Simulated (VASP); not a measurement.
Here is a VASP 6.6.1 calculation.

File POSCAR:

```
Rh
1.0
    4.1581210000      0.0000450000     -0.0000510000
    0.0000450000      4.1558090000      0.0002780000
   -0.0000510000      0.0002780000      4.1576310000
Rh
3
Direct
    0.9675260000      0.5050090000      0.4881810000
    0.4733270000      0.9872280000      0.5099390000
    0.4914320000      0.5052540000      0.0085730000
```

INCAR.step1

```
PREC     = Accurate       # precision mode
ENCUT    = 400            # plane-wave cutoff, eV
EDIFF    = 1E-6           # SCF threshold, eV
ISMEAR   = -1             # smearing method
SIGMA    = 0.0392         # smearing width, eV
LREAL    = F              # projectors in reciprocal space
LASPH    = T              # aspherical terms in the spheres
NELM     = 200            # most SCF steps
ALGO     = Normal         # electronic algorithm
ISIF     = 2              # what is computed and relaxed
LWAVE    = F              # write WAVECAR
LCHARG   = T              # write CHGCAR
ISPIN    = 2              # spin polarisation
MAGMOM   = 1 1 1          # initial moments
LMAXMIX  = 4              # l up to which the mixer works
GGA      = PE             # functional
NBANDS   = 34             # bands
GGA_COMPAT= F            
NEDOS    = 2001           # points of the DOS
LORBIT   = 11             # projections on sites
```

File KPOINTS.step1:

```
Automatic mesh
0
Gamma
  4 4 4
  0.5 0.5 0.5
```

File INCAR.step2:

```
PREC     = Accurate       # precision mode
ENCUT    = 400            # plane-wave cutoff, eV
EDIFF    = 1E-6           # SCF threshold, eV
ISMEAR   = -5             # smearing method
SIGMA    = 0.0392         # smearing width, eV
LREAL    = F              # projectors in reciprocal space
LASPH    = T              # aspherical terms in the spheres
NELM     = 200            # most SCF steps
ALGO     = Normal         # electronic algorithm
ISIF     = 2              # what is computed and relaxed
LWAVE    = F              # write WAVECAR
LCHARG   = F              # write CHGCAR
ISPIN    = 2              # spin polarisation
MAGMOM   = 1 1 1          # initial moments
LORBIT   = 10             # projections on sites
LMAXMIX  = 4              # l up to which the mixer works
GGA      = PE             # functional
NBANDS   = 34             # bands
NEDOS    = 2001           # points of the DOS
ICHARG   = 11             # starting density
GGA_COMPAT= F
```

File KPOINTS.step2:

```
Automatic mesh
0
Gamma
  6 6 6
```

Potentials or basis: VASP PAW PBE potentials, release 64 (Rh_pv).

Command:

```sh
$ cat potpaw_PBE.64/Rh_pv/POTCAR > POTCAR
$ cp INCAR.step1 INCAR
$ cp KPOINTS.step1 KPOINTS
$ mpirun -np 1 vasp_std > vasp.out
$ cp INCAR.step2 INCAR
$ cp KPOINTS.step2 KPOINTS
$ mpirun -np 1 vasp_std > vasp.out
```

Estimate the site moments.

Rh +0.78, +0.77 (each value once) μB.

Predict the net moment.

2.10 μB per cell.

Caveat: the k points lie up to 0.38 Å⁻¹ apart.

The VASP run behind this (3 atoms in its input) needed 4.1 min of wall time on one MPI rank of virtual AMD Turin. The host was shared with other jobs.
